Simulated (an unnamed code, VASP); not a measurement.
# One calculation of Zr, two programs

The input INCAR:

```
ALGO = Normal
EDIFF = 1E-8
ENCUT = 520
GGA = CA
ISIF = 2
ISMEAR = -1
LASPH = T
LCHARG = F
LEFG = T
LREAL = F
LWAVE = F
NBANDS = 12
NELM = 80
PREC = Accurate
SIGMA = 0.03
```

KPOINTS

```
k-points
0
Gamma
  16 16 16
```

File POSCAR:

```
Zr
1.0
   -1.8281000000      1.8100000000      1.8100000000
    1.8100000000     -1.8281000000      1.8100000000
    1.8100000000      1.8100000000     -1.8281000000
Zr
1
Direct
    0.0000000000      0.0000000000      0.0000000000
```

Input for the unnamed code:

```yaml
crystal:
  lattice:
    - [-1.8281, 1.81, 1.81]
    - [1.81, -1.8281, 1.81]
    - [1.81, 1.81, -1.8281]
  atoms:
    - { symbol: Zr, position: [0.0, 0.0, 0.0] }
kpoints:
  mp_grid: { grid: [16, 16, 16] }
scf:
  occupations: { method: fermi_dirac, width: 0.03 }
hamiltonian:
  xc: lda
  pseudopotentials: { kind: all_electron, datasets: crystal }
output:
  forces: true
  stress: true
  eigenvalues: true
  efg: { contact_densities: true }
```

Change from the starting cell: equal xy, yz and zx shear strains of -1 %, crystal datasets.

Alike in both runs: task electric field gradients; functional LDA; k mesh 16 × 16 × 16; occupations fermi-dirac, width 0.03 eV; no spin polarisation.

|  | VASP | unnamed code |
| --- | --- | --- |
| version | VASP 6.6.1 | unnamed code |
| potentials or method | VASP PAW LDA potentials, release 64 (Zr_sv), cutoff 520 eV | all-electron PAW with datasets made for the crystal, scalar-relativistic |

|  | VASP | unnamed code | unnamed code less VASP |
| --- | --- | --- | --- |
| pressure (GPa) | -9.5 | -9.5 | -0.05 |
| traceless stress, the component that is largest in VASP (GPa) | 0.19 | 0.19 | -0.001 |
| size of Vzz on the site where it differs most (V/Å²) | 11.1 | 10.3 | -0.77 |

LDA's correlation is that of Perdew and Zunger in VASP and of Perdew and Wang (1992) in the unnamed code. The unnamed code ran all-electron here, and VASP with PAW potentials.

Run times:

- unnamed code: 15 s of wall time on 1 thread of an Arm Neoverse V2, started by `dft run input.yaml --threads 1 --pin off --max-ram 3072MiB --backend cpu --events-out ev --progress --plain --runs-dir out`.

Each time is that of a single run on a shared host, so it is rough. A run may also have computed things that aren't shown. The unnamed code was a development build.
